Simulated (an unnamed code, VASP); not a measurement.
# Two plane-wave programs on Mn

Contents of INCAR:

```
PREC = Accurate
ENCUT = 520
EDIFF = 1E-6
ISMEAR = -1
SIGMA = 0.05
LREAL = False
LASPH = True
NELM = 150
ALGO = Normal
ISIF = 2
LWAVE = False
LCHARG = False
ISPIN = 2
MAGMOM = 2.474 -2.474
LORBIT = 11
LMAXMIX = 4
GGA = RE
NBANDS = 24
```

File KPOINTS:

```
Automatic mesh
0
Gamma
  18 18 18
```

The input POSCAR:

```
Mn
1.0
    0.0000000000      2.4122383396      2.4122383396
    2.4122383396      0.0000000000      2.4122383396
    2.4122383396      2.4122383396      0.0000000000
Mn
2
Direct
    0.0000000000      0.0000000000      0.0000000000
    0.5000000000      0.5000000000      0.5000000000
```

Input for the unnamed code:

```yaml
crystal:
  lattice:
    - [0.0, 2.4122383396, 2.4122383396]
    - [2.4122383396, 0.0, 2.4122383396]
    - [2.4122383396, 2.4122383396, 0.0]
  atoms:
    - { symbol: Mn, position: [0.0, 0.0, 0.0], spin: 2.474 }
    - { symbol: Mn, position: [0.5, 0.5, 0.5], spin: -2.474 }
hamiltonian:
  xc: revpbe
  pseudopotentials:
    kind: paw
    paw:
      Mn: "pseudopotentials/Mn.paw"
basis:
  ecutwfc: 420
  fft_grid_basis: typed
kpoints:
  mp_grid: { grid: [18, 18, 18], shift: [0, 0, 0] }
magnetization:
  spin_polarized: true
scf:
  occupations: { method: fermi_dirac, width: 0.05 }
```

Alike in both runs: task single point; functional revPBE; k mesh 18 × 18 × 18; occupations fermi-dirac, width 0.05 eV; collinear spin.

```csv
,VASP,unnamed code
version,VASP 6.6.1,unnamed code
potentials or method,"VASP PAW PBE potentials, release 64 (Mn_pv)","plane waves (420 eV) with PAW, scalar-relativistic"
plane-wave cutoff (eV),520,420
valence electrons in the cell,26,30
```

```tsv
	VASP	unnamed code	unnamed code less VASP
net moment per atom (μB)	0.00	0.00	0.000
size of the moment on the site where the two differ most (μB)	2.60	2.48	-0.118
```

VASP's potentials were made for PBE, not for revPBE. Site moments also hang on the region over which each program counts them. VASP's potentials hold 26 valence electrons a cell and the unnamed code's 30, so a difference there can come from the potentials and not from the codes.

Time and hardware:

- unnamed code: 4.4 s of wall time on 2 threads of an Intel Xeon Platinum 8375C (Ice Lake).

Each time is that of a single run on a shared host, so it is rough. A time includes anything else that the run computed. The unnamed code was a development build.
